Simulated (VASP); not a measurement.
# Ti2SeS (P4/mmm) in VASP: further runs

Ti2SeS is run at these levels: PBE; tasks: relaxation of cell and atoms.

Everything below comes from runs of VASP 6.6.1. Logs are shortened: lines on timing, memory, paths and dates and some standing lists are left out, and cuts for length are marked.

## (1) The cell of the first run

It takes space group P4/mmm (No. 123, tetragonal). The conventional cell has a = 3.444 Å, b = 3.444 Å, c = 4.418 Å, α = 90.00°, β = 90.00°, γ = 90.00°. Within 2.3 Å of Ti (site symmetry mmm) lie 2 S at 1.72 Å. Within 3.7 Å of Se (site symmetry 4/mmm) lie 8 Ti at 2.80 Å and 8 S at 3.29 Å and 4 Se at 3.44 Å. S (site symmetry 4/mmm) has 4 Ti at 1.72 Å within 2.3 Å.

The cell was generated, and may not be a known phase.

## (2) Relaxation of cell and atoms, PBE, collinear spin

INCAR

```
SYSTEM = Ti2SeS
PREC = Accurate
ENCUT = 500
EDIFF = 1E-7
ISMEAR = 0
SIGMA = 0.1
LREAL = .False.
LASPH = .True.
NELM = 200
ALGO = Normal
ISIF = 3
LWAVE = .False.
LCHARG = .False.
ISPIN = 2
MAGMOM = 1 1 0 0
LORBIT = 11
LMAXMIX = 4
GGA = PE
IBRION = 2
NSW = 90
EDIFFG = -0.04
GGA_COMPAT = .False.
NELMIN = 4
```

KPOINTS

```
Automatic mesh
0
Gamma
  6 6 4
  0 0 0
```

POSCAR

```
Ti2SeS
1.0
    3.4436639100      0.0000000000      0.0000000000
    0.0000000000      3.4436639100      0.0000000000
    0.0000000000      0.0000000000      4.4181085800
Ti Se S
2 1 1
Direct
    0.5000000000      0.0000000000      0.5000000000
    0.0000000000      0.5000000000      0.5000000000
    0.5000000000      0.5000000000      0.0000000000
    0.0000000000      0.0000000000      0.5000000000
```

Potentials or basis: VASP PAW PBE potentials, release 64 (Ti_sv, Se, S).

Started as:

```
$ cat potpaw_PBE.64/Ti_sv/POTCAR potpaw_PBE.64/Se/POTCAR potpaw_PBE.64/S/POTCAR > POTCAR
$ mpirun -np 1 vasp_std > vasp.out
```

OUTCAR:

```text
SYSTEM = Ti2SeS
   PREC = Accurate
   ENCUT = 500
   EDIFF = 1E-7
   ISMEAR = 0
   LREAL = .False.
   LASPH = .True.
   NELM = 200
   ISIF = 3
   ISPIN = 2
   LORBIT = 11
   GGA = PE
   IBRION = 2
   NSW = 90
   EDIFFG = -0.04
   NELMIN = 4

 ion  position               nearest neighbor table
   1  0.500  0.000  0.500-   4 1.72   4 1.72   2 2.44   2 2.44   2 2.44   2 2.44   3 2.80   3 2.80
                             3 2.80   3 2.80
   2  0.000  0.500  0.500-   4 1.72   4 1.72   1 2.44   1 2.44   1 2.44   1 2.44   3 2.80   3 2.80
                             3 2.80   3 2.80
   3  0.500  0.500  0.000-   1 2.80   2 2.80   1 2.80   2 2.80   1 2.80   1 2.80   2 2.80   2 2.80

   4  0.000  0.000  0.500-   1 1.72   2 1.72   2 1.72   1 1.72

  LATTYP: Found a simple tetragonal cell.
 ALAT       =     3.4436639100
 C/A-ratio  =     1.2829674136

  Lattice vectors:

 A1 = (   3.4436639100,   0.0000000000,   0.0000000000)
 A2 = (   0.0000000000,   3.4436639100,   0.0000000000)
 A3 = (   0.0000000000,   0.0000000000,   4.4181085800)

Analysis of symmetry for initial positions (statically):
=====================================================================
 Subroutine PRICEL returns:
 Original cell was already a primitive cell.

 Routine SETGRP: Setting up the symmetry group for a
 simple tetragonal supercell.

 Subroutine GETGRP returns: Found 16 space group operations
 (whereof 16 operations were pure point group operations)
 out of a pool of 16 trial point group operations.

The static configuration has the point symmetry D_4h.

Analysis of symmetry for dynamics (positions and initial velocities):
=====================================================================
 Subroutine PRICEL returns:
 Original cell was already a primitive cell.

 Routine SETGRP: Setting up the symmetry group for a
 simple tetragonal supercell.

 Subroutine GETGRP returns: Found 16 space group operations
 (whereof 16 operations were pure point group operations)
 out of a pool of 16 trial point group operations.

The dynamic configuration has the point symmetry D_4h.

Analysis of structural, dynamic, and magnetic symmetry:
=====================================================================
 Subroutine PRICEL returns:
 Original cell was already a primitive cell.

 Routine SETGRP: Setting up the symmetry group for a
 simple tetragonal supercell.

 Subroutine GETGRP returns: Found 16 space group operations
 (whereof 16 operations were pure point group operations)
 out of a pool of 16 trial point group operations.

The overall configuration has the point symmetry D_4h.

 Subroutine INISYM returns: Found 16 space group operations
 (whereof 16 operations are pure point group operations),
 and found     1 'primitive' translations

----------------------------------------------------------------------------------------

                                     Primitive cell

  volume of cell :      52.3936

  direct lattice vectors                    reciprocal lattice vectors
     3.443663910  0.000000000  0.000000000     0.290388385  0.000000000  0.000000000
     0.000000000  3.443663910  0.000000000     0.000000000  0.290388385  0.000000000
     0.000000000  0.000000000  4.418108580     0.000000000  0.000000000  0.226341201

  length of vectors
     3.443663910  3.443663910  4.418108580     0.290388385  0.290388385  0.226341201

  position of ions in fractional coordinates (direct lattice)
     0.500000000  0.000000000  0.500000000
     0.000000000  0.500000000  0.500000000
     0.500000000  0.500000000  0.000000000
     0.000000000  0.000000000  0.500000000

  ion indices of the primitive-cell ions
   primitive index   ion index
                 1           1
                 2           2
                 3           3
                 4           4

----------------------------------------------------------------------------------------

 KPOINTS: Automatic mesh

Automatic generation of k-mesh.
 Grid dimensions read from file:
 generate k-points for:    6    6    4

 Generating k-lattice:

  Cartesian coordinates                     Fractional coordinates (reciprocal lattice)
     0.048398064  0.000000000  0.000000000     0.166666667  0.000000000  0.000000000
     0.000000000  0.048398064  0.000000000     0.000000000  0.166666667  0.000000000
     0.000000000  0.000000000  0.056585300     0.000000000  0.000000000  0.250000000

  Length of vectors
     0.048398064  0.048398064  0.056585300

  Shift w.r.t. Gamma in fractional coordinates (k-lattice)
     0.000000000  0.000000000  0.000000000

 Subroutine IBZKPT returns following result:
 ===========================================

 Found     30 irreducible k-points:

 Following reciprocal coordinates:
            Coordinates               Weight
  0.000000  0.000000  0.000000      1.000000
  0.166667  0.000000  0.000000      4.000000
  0.333333  0.000000  0.000000      4.000000
  0.500000  0.000000  0.000000      2.000000
  0.166667  0.166667  0.000000      4.000000
  0.333333  0.166667  0.000000      8.000000
[... 16 lines left out ...]
  0.333333  0.000000  0.500000      4.000000
  0.500000  0.000000  0.500000      2.000000
 [... further k-points ...]
   k-points           NKPTS =     30   k-points in BZ     NKDIM =     30   number of bands    NBANDS=     23
   number of dos      NEDOS =    301   number of ions     NIONS =      4
   total plane-waves  NPLWV =  25088
   dimension x,y,z NGX =    28 NGY =   28 NGZ =   32
   dimension x,y,z NGXF=    56 NGYF=   56 NGZF=   64
   ions per type =               2   1   1
   NGX,Y,Z   is equivalent  to a cutoff of  13.52, 13.52, 12.04 a.u.
   NGXF,Y,Z  is equivalent  to a cutoff of  27.03, 27.03, 24.08 a.u.
 SYSTEM =  Ti2SeS
   PREC   = accura    normal or accurate (medium, high low for compatibility)
   ISTART =      0    job   : 0-new  1-cont  2-samecut
   ICHARG =      2    charge: 1-file 2-atom 10-const
   ISPIN  =      2    spin polarized calculation?
   LNONCOLLINEAR =      F non collinear calculations
   LSORBIT =      F    spin-orbit coupling
   LASPH  =      T    aspherical Exc in radial PAW
   ENCUT  =  500.0 eV  36.75 Ry    6.06 a.u.   6.28  6.28  8.06*2*pi/ulx,y,z
   NELM   =    200;   NELMIN=  4; NELMDL= -5     # of ELM steps
   EDIFF  = 0.1E-06   stopping-criterion for ELM
   LREAL  =      F    real-space projection
   EDIFFG = -.4E-01   stopping-criterion for IOM
   NSW    =     90    number of steps for IOM
   IBRION =      2    ionic relax: 0-MD 1-quasi-New 2-CG
   NFREE  =      1    steps in history (QN), initial steepest desc. (CG)
   ISIF   =      3    stress and relaxation
   ISYM   =      2    0-nonsym 1-usesym 2-fastsym
   POTIM  = 0.5000    time-step for ionic-motion
   TEBEG  =    0.0;   TEEND  =   0.0 temperature during run
   PSTRESS=    0.0 pullay stress
   NELECT =      36.0000    total number of electrons
   NUPDOWN=      -1.0000    fix difference up-down
   EMIN   =  10.00;   EMAX   =-10.00  energy-range for DOS
   EFERMI =   0.00;   METHOD = LEGACY
   ISMEAR =     0;   SIGMA  =   0.10  broadening in eV -4-tet -1-fermi 0-gaus
   EFERMI_NEDOS =   21; number of points for ismear=-14 and -15
   IALGO  =     38    algorithm
   IMIX   =      4    mixing-type and parameters
     AMIX     =   0.40;   BMIX     =  1.00
     AMIX_MAG =   1.60;   BMIX_MAG =  1.00
  volume/ion in A,a.u.               =      13.10        88.39
  Fermi-wavevector in a.u.,A,eV,Ry     =   1.444607  2.729911 28.393851  2.086889
  Thomas-Fermi vector in A             =   2.562883
   LORBIT       =     11    0 simple, 1 ext, 2 COOP (PROOUT), +10 PAW based schemes
   GGA     = PE    functional components
   LHFCALC =     F    Hartree Fock is set to
   AEXX    =    0.0000 exact exchange contribution
   IVDW    =     0    specifies the selected vdW correction
   LEPSILON=     F    determine dielectric tensor
   LRPA    =     F    only Hartree local field effects (RPA)
 conjugate gradient relaxation of ions
 spin polarized calculation
 Gauss-broadening in eV      SIGMA  =   0.10
  energy-cutoff  :      500.00
  volume of cell :       52.39
 maximum number of plane-waves:      1346
 NGX is ok and might be reduce to    28

--------------------------------------- Ionic step        1  -------------------------------------------

 number of electron      35.9999995 magnetization      -0.0000136

 number of electron      35.9999995 magnetization       0.0000213

 Free energy of the ion-electron system (eV)
  ---------------------------------------------------
  ext. energy  EPLUGINS =         0.00000000
  ---------------------------------------------------
  free energy    TOTEN  =        -7.10517402 eV

  energy without entropy =       -7.09266904  energy(sigma->0) =       -7.09892153

 E-fermi :  10.9741     XC(G=0): -12.0727

 val. band max:       10.9595676137   @ k =   0.5000   0.1667   0.5000
 cond. band min:      11.0165229569   @ k =   0.5000   0.5000   0.5000
 fundamental gap:      0.0569553433
 Fermi energy:        10.9741022628
[... 3892 lines left out ...]
     22       6.4618      0.00000
     23       7.4796      0.00000

 [... further k-points ...]

[... ionic steps 4 to 13 ...]

--------------------------------------- Ionic step       14  -------------------------------------------

 number of electron      35.9999971 magnetization       0.0000205

 number of electron      35.9999971 magnetization      -0.0000065
[... 73 lines left out ...]
--------------------------------------- Ionic step       16  -------------------------------------------

 number of electron      35.9999969 magnetization       0.0000108

 Free energy of the ion-electron system (eV)
  ---------------------------------------------------
  ext. energy  EPLUGINS =         0.00000000
  ---------------------------------------------------
  free energy    TOTEN  =       -26.62721930 eV

  energy without entropy =      -26.59814642  energy(sigma->0) =      -26.61268286

 E-fermi :   8.1088     XC(G=0): -10.9880

 val. band max:        8.0683714194   @ k =   0.0000   0.0000   0.2500
 cond. band min:       8.1096224391   @ k =   0.5000   0.1667   0.2500
 fundamental gap:      0.0412510197
 Fermi energy:         8.1088410520
[... 1285 lines left out ...]
  FREE ENERGIE OF THE ION-ELECTRON SYSTEM (eV)
  ---------------------------------------------------
  free  energy   TOTEN  =       -26.6272193004 eV

  energy  without entropy=      -26.5981464202  energy(sigma->0) =      -26.61268286

 reached required accuracy - stopping structural energy minimisation

 total charge

# of ion       s       p       d       tot
------------------------------------------
    1        2.146   6.107   1.988  10.241
    2        2.146   6.107   1.988  10.241
    3        1.437   2.353   0.056   3.846
    4        1.330   2.509   0.000   3.839
--------------------------------------------------
tot          7.060  17.075   4.032  28.167

 magnetization (x)

# of ion       s       p       d       tot
------------------------------------------
    1        0.000  -0.000   0.000   0.000
    2        0.000  -0.000   0.000   0.000
    3       -0.000  -0.000   0.000  -0.000
    4        0.000  -0.000   0.000  -0.000
--------------------------------------------------
tot          0.000  -0.000   0.000   0.000
```

It took 38 min on 1 thread of Oxide Virtual Turin-like, shared host; peak memory 0.2 GiB.

Results:

```
Free energy                                           : -26.6272 eV
Relaxed volume                                        : 17.66 Å³/atom
Relaxed cell                                          : a = 4.616 Å, b = 4.616 Å, c = 3.316 Å, α = 90.00°, β = 90.00°, γ = 90.00°
Space group after relaxing (to 0.1 Å)                 : P4/mmm (No. 123)
Energy gained by relaxing                             : 4880.5 meV/atom
Ionic steps                                           : 16
Pressure after relaxing                               : -0.1 GPa
Band gap on the k mesh                                : zero (filled and empty bands overlap)
Net moment                                            : 0.00 μB per cell
Valence electrons inside the program's atomic spheres : Ti 10.24; Se 3.85; S 3.84
```

The path:
```tsv
step	energy change (eV)	largest force (eV/Å)	pressure (GPa)	volume (Å³)
1	0.0000	0.0000	148.97	52.39
2	-3.0080	0.0000	-31.82	182.02
3	-17.4430	0.0000	-13.80	104.00
4	-17.9475	0.0000	-10.65	97.46
5	-18.1967	0.0000	-2.77	87.93
6	-18.2087	0.0000	-4.61	89.67
7	-18.2067	0.0000	-3.75	88.83
8	-18.7066	0.0000	-2.96	82.65
9	-19.2696	0.0000	10.45	63.82
10	-19.3335	0.0000	0.40	73.29
11	-19.4683	0.0000	2.99	69.73
12	-19.4798	0.0000	4.54	68.14
13	-19.4033	0.0000	-3.83	71.95
14	-19.5164	0.0000	1.09	69.51
15	-19.5165	0.0000	1.15	69.49
16	-19.5220	0.0000	-0.14	70.64
```

Final structure:
```xyz
4
Lattice="4.6156 0.0000 0.0000 0.0000 4.6156 0.0000 0.0000 0.0000 3.3158" Properties=species:S:1:pos:R:3 pbc="T T T"
Ti    2.3078    4.6156    1.6579
Ti    0.0000    2.3078    1.6579
Se    2.3078    2.3078    3.3158
S     0.0000    4.6156    1.6579
```

Caveat: the volume moved by over 15 % at a fixed basis, so the end points are rough.

## (3) Relaxation of cell and atoms, PBE

This run uses another cell than the first one, of 17.56 Å³/atom.

INCAR

```
PREC = Accurate
ENCUT = 500
EDIFF = 1E-7
ISMEAR = 0
SIGMA = 0.1
LREAL = False
LASPH = True
NELM = 120
ALGO = Normal
ISIF = 3
LWAVE = False
LCHARG = False
GGA = PE
IBRION = 2
NSW = 100
EDIFFG = -0.01
GGA_COMPAT = False
NELMIN = 4
```

KPOINTS

```
Automatic mesh
0
Gamma
  10 10 14
```

POSCAR

```
Ti2SeS
1.0
    4.6248777827      0.0000000000      0.0000000000
    0.0000000000      4.6248777827      0.0000000000
    0.0000000000      0.0000000000      3.2829446929
Ti Se S
2 1 1
Direct
    0.5000000000      0.0000000000      0.5000000000
    0.0000000000      0.5000000000      0.5000000000
    0.5000000000      0.5000000000      0.0000000000
    0.0000000000      0.0000000000      0.5000000000
```

Potentials or basis: VASP PAW PBE potentials, release 64 (Ti_sv, Se, S).

Started as:

```
$ cat potpaw_PBE.64/Ti_sv/POTCAR potpaw_PBE.64/Se/POTCAR potpaw_PBE.64/S/POTCAR > POTCAR
$ mpirun -np 1 vasp_std > vasp.out
```

OUTCAR:

```text
PREC = Accurate
   ENCUT = 500
   EDIFF = 1E-7
   ISMEAR = 0
   LREAL = False
   LASPH = True
   NELM = 120
   ISIF = 3
   GGA = PE
   IBRION = 2
   NSW = 100
   EDIFFG = -0.01
   NELMIN = 4

 ion  position               nearest neighbor table
   1  0.500  0.000  0.500-   4 2.31   4 2.31   3 2.84   3 2.84   3 2.84   3 2.84
   2  0.000  0.500  0.500-   4 2.31   4 2.31   3 2.84   3 2.84   3 2.84   3 2.84
   3  0.500  0.500  0.000-   1 2.84   2 2.84   1 2.84   2 2.84   1 2.84   1 2.84   2 2.84   2 2.84

   4  0.000  0.000  0.500-   1 2.31   2 2.31   2 2.31   1 2.31

  LATTYP: Found a simple tetragonal cell.
 ALAT       =     4.6248777827
 C/A-ratio  =     0.7098446374

  Lattice vectors:

 A1 = (   4.6248777827,   0.0000000000,   0.0000000000)
 A2 = (   0.0000000000,   4.6248777827,   0.0000000000)
 A3 = (   0.0000000000,   0.0000000000,   3.2829446929)

Analysis of symmetry for initial positions (statically):
=====================================================================
 Subroutine PRICEL returns:
 Original cell was already a primitive cell.

 Routine SETGRP: Setting up the symmetry group for a
 simple tetragonal supercell.
[... 179 lines left out ...]
  --------------------------------------------------------------------------------------
  -------------------------------------------------------------------------------------
  Total        0.0928829      0.0928829     -0.0606004      0.0000000      0.0000000      0.0000000
  in kB        2.1192512      2.1192512     -1.3826818      0.0000000      0.0000000      0.0000000
  external PRESSURE =       0.9519402 kB  Pullay stress =       0.0000000 kB
[... 101 lines left out ...]
--------------------------------------- Ionic step        4  -------------------------------------------

 number of electron      36.0000025 magnetization

 Free energy of the ion-electron system (eV)
  ---------------------------------------------------
  ext. energy  EPLUGINS =         0.00000000
  ---------------------------------------------------
  free energy    TOTEN  =       -26.78588286 eV

  energy without entropy =      -26.76545826  energy(sigma->0) =      -26.77567056

 E-fermi :   8.1124     XC(G=0): -11.0190

 val. band max:        8.1070873721   @ k =   0.5000   0.1000   0.5000
 cond. band min:       8.1156723687   @ k =   0.5000   0.2000   0.2143
 fundamental gap:      0.0085849966
 Fermi energy:         8.1124404244

 k-point     1 :       0.0000    0.0000    0.0000
  band No.  band energies     occupation
      1     -49.2188      2.00000
      2     -49.1970      2.00000
      3     -25.6073      2.00000
      4     -25.6073      2.00000
      5     -25.4777      2.00000
      6     -25.4555      2.00000
[... 589 lines left out ...]
     21       9.0200      0.00000
     22       9.1426      0.00000

 [... further k-points ...]

------------------------ aborting loop because EDIFF is reached ----------------------------------------

  FORCE on cell =-STRESS in cart. coord.  units (eV):
  Direction    XX          YY          ZZ          XY          YZ          ZX
  --------------------------------------------------------------------------------------
  -------------------------------------------------------------------------------------
  Total       -0.0001928     -0.0001928     -0.0030585      0.0000000      0.0000000      0.0000000
  in kB       -0.0043973     -0.0043973     -0.0697642      0.0000000      0.0000000      0.0000000
  external PRESSURE =      -0.0261863 kB  Pullay stress =       0.0000000 kB
[... 19 lines left out ...]
  FREE ENERGIE OF THE ION-ELECTRON SYSTEM (eV)
  ---------------------------------------------------
  free  energy   TOTEN  =       -26.7858828572 eV

  energy  without entropy=      -26.7654582611  energy(sigma->0) =      -26.77567056

 reached required accuracy - stopping structural energy minimisation
```

CONTCAR:

```text
Ti2SeS
   1.00000000000000
     4.6277938711924049    0.0000000000000000    0.0000000000000000
    -0.0000000000000000    4.6277938711924049    0.0000000000000000
    -0.0000000000000000    0.0000000000000000    3.2797636384656714
  Ti              Se              S
     2     1     1
Direct
     0.5000000000000000    1.0000000000000000    0.5000000000000000
     0.0000000000000000    0.5000000000000000    0.5000000000000000
     0.5000000000000000    0.5000000000000000    0.0000000000000000
     1.0000000000000000    1.0000000000000000    0.5000000000000000

  0.00000000E+00  0.00000000E+00  0.00000000E+00
  0.00000000E+00  0.00000000E+00  0.00000000E+00
  0.00000000E+00  0.00000000E+00  0.00000000E+00
  0.00000000E+00  0.00000000E+00  0.00000000E+00
```

Wall time 16 min (1 thread of Oxide Virtual Turin-like, shared host); peak memory 0.34 GiB.

What came out:

```yaml
Free_energy: -26.7859 eV
Relaxed_volume: 17.56 Å³/atom
Relaxed_cell: a = 4.628 Å, b = 4.628 Å, c = 3.280 Å, α = 90.00°, β = 90.00°, γ = 90.00°
Space_group_after_relaxing_to_0.1_Å: P4/mmm (No. 123)
Energy_gained_by_relaxing: 0.0 meV/atom
Ionic_steps: 4
Pressure_after_relaxing: 0.0 GPa
Band_gap_on_the_k_mesh: zero (bands 18 and 19 overlap by 1.19 eV)
```

Final structure:
```
Ti Se S
1.0
     4.62779    0.00000    0.00000
     0.00000    4.62779    0.00000
     0.00000    0.00000    3.27976
Ti Se S
2 1 1
Cartesian
  2.3139 4.6278 1.6399
  0.0000 2.3139 1.6399
  2.3139 2.3139 0.0000
  4.6278 4.6278 1.6399
```

The gap in the log of VASP goes by the Fermi energy; the results here count the filled bands.